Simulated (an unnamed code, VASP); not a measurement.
**HfGa2Te3 in VASP and in the unnamed code**

```
Hf Ga Te
1.0
     4.06892    0.00000    0.00000
     0.00000    4.06892    0.00000
     0.00000    0.00000    9.15923
Hf Ga Te
1 2 3
Direct
  0.50000 0.50000 0.00000
  0.50000 0.00000 0.70431
  0.00000 0.50000 0.29569
  0.50000 0.00000 0.35057
  0.00000 0.50000 0.64943
  0.00000 0.00000 0.00000
```

Change from the starting cell: species swapped into the Hf2Sb3Pd type (P-4m2, No. 115).

Alike in both runs: task relaxation of cell and atoms; functional PBE; k mesh 10 × 10 × 4; occupations gaussian, width 0.1 eV; no spin polarisation.

```csv
,VASP,unnamed code
version,VASP 6.6.1,unnamed code
potentials or method,"VASP PAW PBE potentials, release 64 (Hf_pv, Ga_d, Te)","scalar-relativistic, plane waves, PAW"
plane-wave cutoff (eV),600,420
valence electrons in the cell,54,100
```

|  | VASP | unnamed code | unnamed code less VASP |
| --- | --- | --- | --- |
| gap on the k mesh at the Fermi level, each at its own relaxed structure (eV) | none | none | - |
| relaxed volume (Å³/atom) | 24.79 | 24.87 | +0.083 |
| relaxed length of the cell vector where the two differ most in proportion (Å) | 4.229 | 4.234 | +0.0057 |

A gap of «none» marks a metal or a gap that the smearing closes. VASP's potentials hold 54 valence electrons a cell and the unnamed code's 100, so a difference there can come from the potentials and not from the codes.

Spin-orbit coupling is off throughout.

Time and hardware:

- unnamed code: 25 min of wall time on 1 thread of an Intel Xeon at 2.5 GHz (Skylake/Cascade Lake), started by `dft run input.yaml --threads 1 --pin off --max-ram 2560MiB --backend cpu --events-out ev --progress --plain --runs-dir out`.

Each time is that of a single run on a host shared with other jobs, which can slow it. The unnamed code's time covers its whole relaxation, of 10 steps. The unnamed code was a development build. These times show the scale of the cost.
